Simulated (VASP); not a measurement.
A run of VASP 6.6.1:

File INCAR:

```
SYSTEM = Al5TeO4
PREC = Accurate
ENCUT = 520
EDIFF = 1E-7
ISMEAR = 0
SIGMA = 0.1
LREAL = .FALSE.
LASPH = .TRUE.
NELM = 80
ALGO = Normal
ISIF = 2
LWAVE = .FALSE.
LCHARG = .FALSE.
GGA = PE
NBANDS = 34
```

Contents of KPOINTS:

```
Automatic mesh
0
G
  6 6 2
  0 0 0
```

The input POSCAR:

```
Al5TeO4
1.0
    3.2618138700      0.0000000000      0.0000000000
   -1.6309069400      2.8248136800      0.0000000000
    0.0000000000      0.0000000000     13.2378029500
Al Te O
5 1 4
Direct
    0.0000000000      0.0000000000      0.0000000000
    0.0000000000      0.0000000000      0.1586972000
    0.6666666700      0.3333333300      0.3173944000
    0.3333333300      0.6666666700      0.6826056000
    0.0000000000      0.0000000000      0.8413028000
    0.0000000000      0.0000000000      0.5000000000
    0.3333333300      0.6666666700      0.9206514000
    0.6666666700      0.3333333300      0.0793486000
    0.3333333300      0.6666666700      0.2380458000
    0.6666666700      0.3333333300      0.7619542000
```

Potentials or basis: VASP PAW PBE potentials, release 64 (Al, Te, O).

Launch:

```console
$ cat potpaw_PBE.64/Al/POTCAR potpaw_PBE.64/Te/POTCAR potpaw_PBE.64/O/POTCAR > POTCAR
$ mpirun -np 1 vasp_std > vasp.out
```

Hardware: 1 thread of Intel(R) Xeon(R) Platinum 8488C (Sapphire Rapids), with other jobs on the host.

Q: Estimate the wall time of this run.

A: It took 73 s on 1 thread of Intel(R) Xeon(R) Platinum 8488C (Sapphire Rapids) (shared host), peak memory 0.24 GiB. Counts: scf iterations 20, k points 14.
